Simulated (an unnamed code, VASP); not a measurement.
**One calculation of Eu, two programs**

The input INCAR:

```
SYSTEM = Eu
ALGO = Normal
EDIFF = 1E-6
ENCUT = 520
GGA = PE
ISIF = 2
ISMEAR = -1
ISPIN = 2
LASPH = .TRUE.
LCHARG = .FALSE.
LMAXMIX = 6
LORBIT = 11
LREAL = .FALSE.
LWAVE = .FALSE.
MAGMOM = 7 7
NBANDS = 28
NELM = 150
PREC = Accurate
SIGMA = 0.05
```

The input KPOINTS:

```
k-points
0
G
  7 7 7
  0 0 0
```

File POSCAR:

```
Eu
1.0
    4.6060000000      0.0000000000      0.0000000000
    0.0000000000      4.6060000000      0.0000000000
    0.0000000000      0.0000000000      4.6060000000
Eu
2
Direct
    0.0000000000      0.0000000000      0.0000000000
    0.5000000000      0.5000000000      0.5000000000
```

Input for the unnamed code:

```yaml
crystal:
  lattice:
    - [4.606, 0.0, 0.0]
    - [0.0, 4.606, 0.0]
    - [0.0, 0.0, 4.606]
  atoms:
    - { symbol: Eu, position: [0.0, 0.0, 0.0], spin: 7.0 }
    - { symbol: Eu, position: [0.5, 0.5, 0.5], spin: 7.0 }
magnetization:
  spin_polarized: true
kpoints:
  mp_grid: { grid: [7, 7, 7] }
scf:
  occupations: { method: fermi_dirac, width: 0.05 }
hamiltonian:
  xc: pbe
  pseudopotentials: { kind: all_electron, lapw: { basis_error: 0.0005 } }
output:
  forces: true
  stress: true
  eigenvalues: true
  populations: true
```

Alike in both runs: task single point; functional PBE; k mesh 7 × 7 × 7; occupations fermi-dirac, width 0.05 eV; collinear spin.

|  | VASP | unnamed code |
| --- | --- | --- |
| version | VASP 6.6.1 | unnamed code |
| potentials or method | VASP PAW PBE potentials, release 64 (Eu), cutoff 520 eV | all-electron LAPW, scalar-relativistic |

```csv
,VASP,unnamed code,unnamed code less VASP
pressure (GPa),-1.8,-1.5,+0.34
net moment per atom (μB),7.43,7.43,-0.001
size of the moment on the site where the two differ most (μB),6.72,7.23,+0.513
```

Site moments also hang on the region over which each program counts them. The unnamed code ran all-electron here, and VASP with PAW potentials.

Neither program's run includes spin-orbit coupling.

Cost of the runs:

- unnamed code: 43 s of wall time on 1 thread of an Intel Xeon Platinum 8259CL (Skylake/Cascade Lake), started by `dft run input.yaml --threads 1 --pin off --max-ram 3072MiB --backend cpu --events-out ev --progress --plain --runs-dir out`.

Each time is that of a single run on a shared host, so it is rough. A run may also have computed things that aren't shown. The unnamed code was a development build.
